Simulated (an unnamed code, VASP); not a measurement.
**Hf2Si in VASP and in the unnamed code**

File INCAR:

```
SYSTEM = Hf2Si
PREC = Accurate
ENCUT = 500
EDIFF = 1E-6
ISMEAR = 0
SIGMA = 0.15
LREAL = .False.
LASPH = .True.
NELM = 120
ALGO = Normal
ISIF = 2
LWAVE = .False.
LCHARG = .True.
GGA = PS
LELF = .True.
LVHAR = .True.
NBANDS = 33
GGA_COMPAT = .False.
```

Contents of KPOINTS:

```
Automatic mesh
0
Gamma
  12 12 12
  0 0 0
```

POSCAR

```
Hf2Si
1.0
   -3.4180922348      3.4180922348      2.4430272510
    3.4180922348     -3.4180922348      2.4430272510
    3.4180922348      3.4180922348     -2.4430272510
Hf Si
4 2
Direct
    0.8432528484      0.6567471516      0.5000000000
    0.3432528484      0.8432528484      0.1865056968
    0.1567471516      0.3432528484      0.5000000000
    0.6567471516      0.1567471516      0.8134943033
    0.7500000000      0.7500000000      0.0000000000
    0.2500000000      0.2500000000      0.0000000000
```

Input for the unnamed code:

```yaml
crystal:
  lattice:
    - [-3.4180922348, 3.4180922348, 2.443027251]
    - [3.4180922348, -3.4180922348, 2.443027251]
    - [3.4180922348, 3.4180922348, -2.443027251]
  atoms:
    - { symbol: Hf, position: [0.8432528484, 0.6567471516, 0.5] }
    - { symbol: Hf, position: [0.3432528484, 0.8432528484, 0.1865056968] }
    - { symbol: Hf, position: [0.1567471516, 0.3432528484, 0.5] }
    - { symbol: Hf, position: [0.6567471516, 0.1567471516, 0.8134943033] }
    - { symbol: Si, position: [0.75, 0.75, 0.0] }
    - { symbol: Si, position: [0.25, 0.25, 0.0] }
kpoints:
  mp_grid: { grid: [12, 12, 12] }
hamiltonian:
  xc: pbesol
scf:
  occupations: { method: gaussian, width: 0.15 }
output:
  forces: true
  eigenvalues: true
  stress: true
```

Alike in both runs: task single point; functional PBEsol; k mesh 12 × 12 × 12; occupations gaussian, width 0.15 eV; no spin polarisation.

```csv
,VASP,unnamed code
version,VASP 6.6.1,unnamed code
potentials or method,"VASP PAW PBE potentials, release 64 (Hf_pv, Si)","scalar-relativistic, plane waves, PAW"
plane-wave cutoff (eV),500,420
valence electrons in the cell,48,112
```

```csv
,VASP,unnamed code,unnamed code less VASP
gap on the k mesh at the Fermi level (eV),none,none,-
pressure (GPa),-5.6,-5.3,+0.27
"traceless stress, the component that is largest in VASP (GPa)",12.84,12.87,+0.031
rms of the force components (eV/Å),0.103,0.100,-0.0025
```

VASP's potentials were made for PBE, not for PBEsol. Atom by atom the forces differ by 0.002 eV/Å (rms over components). A gap of «none» marks a metal or a gap that the smearing closes. VASP's potentials hold 48 valence electrons a cell and the unnamed code's 112, so a difference there can come from the potentials and not from the codes.

Spin-orbit coupling is off throughout.

Cost of the runs:

- unnamed code: 73 s of wall time on 2 threads of an AMD EPYC (Zen 3), started by `dft run input.yaml --threads 2 --pin off --max-ram 5120MiB --backend cpu --events-out ev --progress --plain --runs-dir out`.

Each time is that of a single run on a host shared with other jobs, which can slow it. A time includes anything else that the run computed. The unnamed code was a development build. These times show the scale of the cost.
